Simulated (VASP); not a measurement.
Write the native input for VASP 6.6.1 that does the following.

```
Task                   : single point
Functional             : PBEsol
Potentials or basis    : VASP PAW PBE potentials, release 64 (Hf_pv, N)
Cutoff                 : 600 eV
k mesh                 : 16 × 16 × 16
Occupations            : gaussian, width 0.1 eV
Spin                   : non-collinear spin, zero start, spin-orbit coupling
Starting moments       : [[0.0, 0.0, 0.0], [0.0, 0.0, 0.0]] μB
Dipole correction      : no
Further INCAR settings : ALGO = Normal; EDIFF = 1e-06; NBANDS = 27
```

The structure of HfN lies in POSCAR:

```
HfN
1.0
    0.0000000000      2.2507733547      2.2507733547
    2.2507733547      0.0000000000      2.2507733547
    2.2507733547      2.2507733547      0.0000000000
Hf N
1 1
Direct
    0.0000000000      0.0000000000      0.0000000000
    0.5000000000      0.5000000000      0.5000000000
```

One way to write it, as run:

INCAR

```
PREC     = Accurate       # precision mode
ENCUT    = 600            # plane-wave cutoff, eV
EDIFF    = 1E-6           # SCF threshold, eV
ISMEAR   = 0              # smearing method
SIGMA    = 0.1            # smearing width, eV
LREAL    = False          # projectors in reciprocal space
LASPH    = True           # aspherical terms in the spheres
NELM     = 200            # most SCF steps
ALGO     = Normal         # electronic algorithm
ISIF     = 2              # what is computed and relaxed
LWAVE    = False          # write WAVECAR
LCHARG   = False          # write CHGCAR
MAGMOM   = 0 0 0 0 0 0    # initial moments
LORBIT   = 11             # projections on sites
LSORBIT  = True           # spin-orbit coupling
GGA_COMPAT= False        
LORBMOM  = True         
LMAXMIX  = 4              # l up to which the mixer works
GGA      = PS             # functional
NBANDS   = 27             # bands
```

KPOINTS

```
Automatic mesh
0
Gamma
  16 16 16
```

Potentials or basis: VASP PAW PBE potentials, release 64 (Hf_pv, N).

Command:

```console
$ cat potpaw_PBE.64/Hf_pv/POTCAR potpaw_PBE.64/N/POTCAR > POTCAR
$ mpirun -np 1 vasp_ncl > vasp.out
```

Results of the run:

```json
{"Pressure": "-2.1 GPa", "Net moment": "0.00 μB per cell", "Valence electrons inside the program's atomic spheres": "Hf 8.74; N 3.72"}
```

Caveat: the PAW data sets were made with another functional, which shifts forces and pressure a little.

It took 8.8 min on 1 thread of Oxide Virtual Turin-like Processor, on a shared host, peak memory 0.32 GiB.
